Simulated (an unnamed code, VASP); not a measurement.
## One calculation of MnPt2, two programs

Contents of INCAR:

```
  PREC = Accurate
  ENCUT = 520
  EDIFF = 1E-7
  ISMEAR = 0
  SIGMA = 0.15
  LREAL = False
  LASPH = True
  NELM = 150
  ALGO = Fast
  ISIF = 2
  LWAVE = False
  LCHARG = False
  ISPIN = 2
  MAGMOM = 4.12 0.35 0.35
  LORBIT = 11
  LMAXMIX = 4
  GGA = PE
  NBANDS = 28
  KPAR = 2
```

File KPOINTS:

```
regular mesh
0
Gamma
  24 24 8
```

The input POSCAR:

```
MnPt2
1.0
    2.7570525340      0.0000000000      0.0000000000
   -1.3785262670      2.3876775340      0.0000000000
    0.0000000000      0.0000000000      7.0008311313
Mn Pt
1 2
Direct
    0.0000000000      0.0000000000      0.0000000000
    0.3333333333      0.6666666667      0.6835868559
    0.6666666667      0.3333333333      0.3164131441
```

Input for the unnamed code:

```yaml
crystal:
  lattice:
    - [2.757052534, 0.0, 0.0]
    - [-1.378526267, 2.387677534, 0.0]
    - [0.0, 0.0, 7.0008311313]
  atoms:
    - { symbol: Mn, position: [0.0, 0.0, 0.0], spin: 4.12 }
    - { symbol: Pt, position: [0.3333333333, 0.6666666667, 0.6835868559], spin: 0.35 }
    - { symbol: Pt, position: [0.6666666667, 0.3333333333, 0.3164131441], spin: 0.35 }
basis:
  ecutwfc: 420
kpoints:
  mp_grid: { grid: [24, 24, 8] }
hamiltonian:
  xc: pbe
scf:
  occupations: { method: gaussian, width: 0.15 }
output:
  forces: true
  stress: true
  eigenvalues: true
  populations: true
magnetization:
  spin_polarized: true
```

Alike in both runs: task single point; functional PBE; k mesh 24 × 24 × 8; occupations gaussian, width 0.15 eV; collinear spin.

|  | VASP | unnamed code |
| --- | --- | --- |
| version | VASP 6.6.1 | unnamed code |
| potentials or method | VASP PAW PBE potentials, release 64 (Mn_pv, Pt) | scalar-relativistic, plane waves, PAW |
| plane-wave cutoff (eV) | 520 | 420 |
| valence electrons in the cell | 33 | 51 |

```tsv
	VASP	unnamed code	unnamed code less VASP
gap on the k mesh at the Fermi level (eV)	none	none	-
pressure (GPa)	-0.9	-0.7	+0.19
traceless stress, the component that is largest in VASP (GPa)	-8.69	-8.78	-0.090
rms of the force components (eV/Å)	0.027	0.030	+0.0022
net moment per atom (μB)	1.43	1.43	-0.005
size of the moment on the site where the two differ most (μB)	0.22	0.23	+0.014
```

Site moments also hang on the region over which each program counts them. Atom by atom the forces differ by 0.002 eV/Å (rms over components). A gap of «none» marks a metal or a gap that the smearing closes. VASP's potentials hold 33 valence electrons a cell and the unnamed code's 51, so a difference there can come from the potentials and not from the codes.

Neither program's run includes spin-orbit coupling.

How long it took:

|  | unnamed code | VASP |
| --- | --- | --- |
| wall time | 56 s | not given |
| run on | 1 thread | 2 cores (one MPI rank each) |
| processor | Intel Xeon 6975P-C (Granite Rapids) | AMD EPYC 9R45 (Zen 5) |
| launch command | `dft run input.yaml --threads 1 --pin off --max-ram 2560MiB --backend cpu --events-out ev --progress --plain --runs-dir out` | `mpirun -np 2 vasp_std > vasp.out` |

Each time is that of a single run on a host shared with other jobs, which can slow it. A time includes anything else that the run computed. The unnamed code was a development build. These times show the scale of the cost.
